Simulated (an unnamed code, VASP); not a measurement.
One calculation of MoS2, two programs

File INCAR:

```
PREC = Accurate
ENCUT = 400
EDIFF = 1E-6
ISMEAR = 0
SIGMA = 0.04
LREAL = False
LASPH = True
NELM = 120
ALGO = Normal
ISIF = 2
LWAVE = False
LCHARG = False
LDIPOL = True
IDIPOL = 3
DIPOL = 0.5 0.5 0.374
GGA = CA
NBANDS = 20
GGA_COMPAT = False
NELMDL = -8
```

File KPOINTS:

```
regular mesh
0
Gamma
  12 12 1
```

The input POSCAR:

```
MoS2
1.0
    3.1506981807      0.0000000000      0.0000000000
   -1.5753490903      2.7285846641      0.0000000000
    0.0000000000      0.0000000000     24.3200000000
S Mo
2 1
Direct
    0.6666666667      0.3333333333      0.3108929957
    0.6666666667      0.3333333333      0.4377953341
    0.3333333333      0.6666666667      0.3742790787
```

Input for the unnamed code:

```yaml
crystal:
  lattice:
    - [3.1506981807, 0.0, 0.0]
    - [-1.5753490903, 2.7285846641, 0.0]
    - [0.0, 0.0, 24.32]
  atoms:
    - { symbol: S, position: [0.6666666667, 0.3333333333, 0.3108929957] }
    - { symbol: Mo, position: [0.3333333333, 0.6666666667, 0.3742790787] }
    - { symbol: S, position: [0.6666666667, 0.3333333333, 0.4377953341] }
basis:
  ecutwfc: 420
kpoints:
  mp_grid: { grid: [12, 12, 1] }
hamiltonian:
  xc: lda
  pseudopotentials: { kind: paw, paw: { folder: soft_1 } }
scf:
  occupations: { method: gaussian, width: 0.04 }
  n_extra_bands: 7
  max_iter: 160
output:
  forces: true
  eigenvalues: true
  write_density: true
  write_potential: true
  elf: true
  volumetric_format: npy
efield:
  axis: 3
  dipole_correction: true
```

Alike in both runs: task single point; functional LDA; k mesh 12 × 12 × 1; occupations gaussian, width 0.04 eV; no spin polarisation.

|  | VASP | unnamed code |
| --- | --- | --- |
| version | VASP 6.6.1 | unnamed code |
| potentials or method | VASP PAW LDA potentials, release 64 (S, Mo_sv), cutoff 400 eV | scalar-relativistic, plane waves, PAW |
| valence electrons in the cell | 26 | 26 |

|  | VASP | unnamed code | unnamed code less VASP |
| --- | --- | --- | --- |
| gap on the k mesh at the Fermi level (eV) | 1.73 | 1.72 | -0.012 |
| least direct gap on the mesh (eV) | 1.75 | 1.74 | -0.007 |
| rms of the force components (eV/Å) | 0.021 | 0.023 | +0.0019 |

The unnamed code warns that its potentials were made for another functional, while VASP's fit it. LDA's correlation is that of Perdew and Zunger in VASP and of Perdew and Wang (1992) in the unnamed code. The unnamed code's warnings: xc potential rough in thin density.

Time and hardware:

|  | unnamed code | VASP |
| --- | --- | --- |
| wall time | 3.8 s | not given |
| run on | 2 threads | 1 core |
| processor | AMD EPYC 7R43 (Zen 3) | Intel Xeon 6975P-C (Granite Rapids) |
| launch command | `dft run input.yaml --threads 2 --pin off --max-ram 5120MiB --backend cpu --events-out ev --progress --plain --runs-dir out` | `mpirun -np 1 vasp_std > vasp.out` |

Each run was timed once on a shared host, so it is rough. A time includes anything else that the run computed. The unnamed code was a development build. These times show the scale of the cost.
